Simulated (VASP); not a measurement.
SnW: single point with PBE

SnW:

```
CELL_PARAMETERS angstrom
3.33079 0.00000 0.00000
0.00000 3.33079 0.00000
0.00000 0.00000 3.33079
ATOMIC_POSITIONS crystal
Sn 0.50000 0.50000 0.50000
W 0.00000 0.00000 0.00000
```

- Program: VASP 6.6.1
- Task: single point
- Functional: PBE
- Potentials or basis: VASP PAW PBE potentials, release 64 (Sn_d, W_sv)
- Cutoff: 500 eV
- k mesh: 16 × 16 × 16
- Occupations: gaussian, width 0.1 eV
- Spin: no spin polarisation
- Dipole correction: no
- Further INCAR settings: ALGO = Normal; EDIFF = 1e-06; NBANDS = 21

```yaml
Pressure: 0.1 GPa
Band_gap_on_the_k_mesh: zero (bands 14 and 15 overlap by 3.33 eV)
```

Levels at points of the mesh, in eV from the Fermi level:
```csv
k point,band 11,band 12,band 13,band 14,band 15,band 16,band 17,band 18
"(0.00, 0.00, 0.00)",-2.64,-2.64,1.17,1.17,1.17,2.39,2.39,2.39
"(0.50, 0.00, 0.00)",-7.24,-2.24,-1.59,-1.59,1.16,2.52,7.16,8.71
"(0.50, 0.50, 0.00)",-3.46,-3.46,-2.90,-0.13,-0.13,2.59,3.71,3.86
"(0.50, 0.50, 0.50)",-5.00,-5.00,-3.68,2.71,2.71,2.99,2.99,2.99
```

Wall time 58 s on 1 thread of Intel Xeon 8481C (shared host), peak memory 0.23 GiB.

Caveat: spin-orbit coupling is left out, which moves the levels of the heavy elements.
